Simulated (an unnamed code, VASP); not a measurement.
One calculation of Sn3W, two programs

```
CELL_PARAMETERS angstrom
4.49898 0.00000 0.00000
0.00000 4.49898 0.00000
0.00000 0.00000 4.49898
ATOMIC_POSITIONS crystal
Sn 0.00000 0.50000 0.50000
Sn 0.50000 0.00000 0.50000
Sn 0.50000 0.50000 0.00000
W 0.00000 0.00000 0.00000
```

Alike in both runs: task single point; functional PBE; k mesh 4 × 4 × 4; occupations gaussian, width 0.1 eV; no spin polarisation.

```csv
,VASP,unnamed code
version,VASP 6.6.1,unnamed code
potentials or method,"VASP PAW PBE potentials, release 64 (Sn_d, W_sv)","scalar-relativistic, plane waves, PAW"
plane-wave cutoff (eV),520,420
valence electrons in the cell,56,56
```

```csv
,VASP,unnamed code,unnamed code less VASP
gap on the k mesh at the Fermi level (eV),none,none,-
pressure (GPa),-2.5,-2.5,+0.02
```

A gap of «none» marks a metal or a gap that the smearing closes.

Neither program's run includes spin-orbit coupling.

How long it took:

- unnamed code: 1.8 s of wall time on 1 thread of an Arm Neoverse V2, started by `dft run input.yaml --threads 1 --pin off --max-ram 2560MiB --backend cpu --events-out ev --progress --plain --runs-dir out`.

Each time is that of a single run on a host shared with other jobs, which can slow it. A time includes anything else that the run computed. The unnamed code was a development build. These times show the scale of the cost.
